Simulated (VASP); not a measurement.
Input of a VASP 6.6.1 run:

INCAR

```
SYSTEM = InB2
  ALGO = Normal
  EDIFF = 1E-6
  EDIFFG = -0.04
  ENCUT = 600
  GGA = PE
  IBRION = 2
  ISIF = 3
  ISMEAR = 0
  LASPH = .TRUE.
  LCHARG = .FALSE.
  LREAL = .FALSE.
  LWAVE = .FALSE.
  NELM = 100
  NSW = 90
  PREC = Accurate
  SIGMA = 0.1
```

The input KPOINTS:

```
k-points
0
G
  6 6 6
  0 0 0
```

File POSCAR:

```
InB2
1.0
    1.7052311600      0.9845156700      4.3731766900
   -1.7052311600      0.9845156700      4.3731766900
    0.0000000000     -1.9690313400      4.3731766900
In B
1 2
Direct
    0.0000000000      0.0000000000      0.0000000000
    0.4160641100      0.4160641100      0.4160641100
    0.5839358900      0.5839358900      0.5839358900
```

Potentials or basis: VASP PAW PBE potentials, release 64 (In_d, B).

Launch:

```console
$ cat potpaw_PBE.64/In_d/POTCAR potpaw_PBE.64/B/POTCAR > POTCAR
$ mpirun -np 1 vasp_std > vasp.out
```

Problem. What does it give for the space group after relaxing (to 0.1 Å)?

Solution. R-3m (No. 166).

Problem. Predict the band gap on the k mesh.

Solution. Zero (an odd number of electrons rules out a gap without spin polarisation).

Forces in eV/Å, atoms in the order of the input:
```
In   0.000  0.000  0.000
B    0.000  0.000 -0.032
B    0.000  0.000  0.032
```

Caveat: the k points lie up to 0.33 Å⁻¹ apart in the final cell, too coarse for converged energies and pressures of a metal; a cell axis changed by over 15 % at a fixed basis, so the end point is rough; spin-orbit coupling is left out, which moves the levels of the heavy elements; an odd number of electrons without spin polarisation forces a metal; a magnetic or distorted state may lie lower.

Time and hardware: the PBE cell relaxation behind this (3 atoms in its input) took 26 min on one MPI rank of Intel Xeon 8259CL. The host was shared, so the time is rough.
